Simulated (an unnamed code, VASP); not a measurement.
Two plane-wave programs on BAs2

```xyz
6
Lattice="-3.6995 3.6995 2.1164 3.6995 -3.6995 2.1164 3.6995 3.6995 -2.1164" Properties=species:S:1:pos:R:3 pbc="T T T"
B     0.0000    0.0000    2.9365
B     0.0000    0.0000    1.2963
As    5.5807    0.0000    0.0000
As    1.8184    0.0000    0.0000
As    0.0000    5.5807    0.0000
As    0.0000    1.8184    0.0000
```

Alike in both runs: task relaxation of cell and atoms; functional PBE; k mesh 6 × 6 × 6; occupations gaussian, width 0.1 eV; no spin polarisation.

|  | VASP | unnamed code |
| --- | --- | --- |
| version | VASP 6.6.1 | unnamed code |
| potentials or method | VASP PAW PBE potentials, release 64 (B, As) | scalar-relativistic, plane waves, PAW |
| plane-wave cutoff (eV) | 600 | 420 |
| valence electrons in the cell | 26 | 66 |

```csv
,VASP,unnamed code,unnamed code less VASP
"gap on the k mesh at the Fermi level, each at its own relaxed structure (eV)",none,none,-
relaxed volume (Å³/atom),19.38,19.33,-0.049
relaxed length of the cell vector where the two differ most in proportion (Å),5.653,5.648,-0.0044
```

A gap of «none» marks a metal or a gap that the smearing closes. VASP's potentials hold 26 valence electrons a cell and the unnamed code's 66, so a difference there can come from the potentials and not from the codes.

Run times:

|  | VASP | unnamed code |
| --- | --- | --- |
| wall time | not given | 44 s |
| run on | 1 core | 1 thread |
| processor | Intel Xeon 6975P-C (Granite Rapids) | Intel Xeon at 2.5 GHz (Skylake/Cascade Lake) |
| launch command | `mpirun -np 1 vasp_std > vasp.out` | `dft run input.yaml --threads 1 --pin off --max-ram 2560MiB --backend cpu --events-out ev --progress --plain --runs-dir out` |

Each run was timed once on a host shared with other jobs, which can slow it. The unnamed code's time covers its whole relaxation, of 3 steps. The unnamed code was a development build.
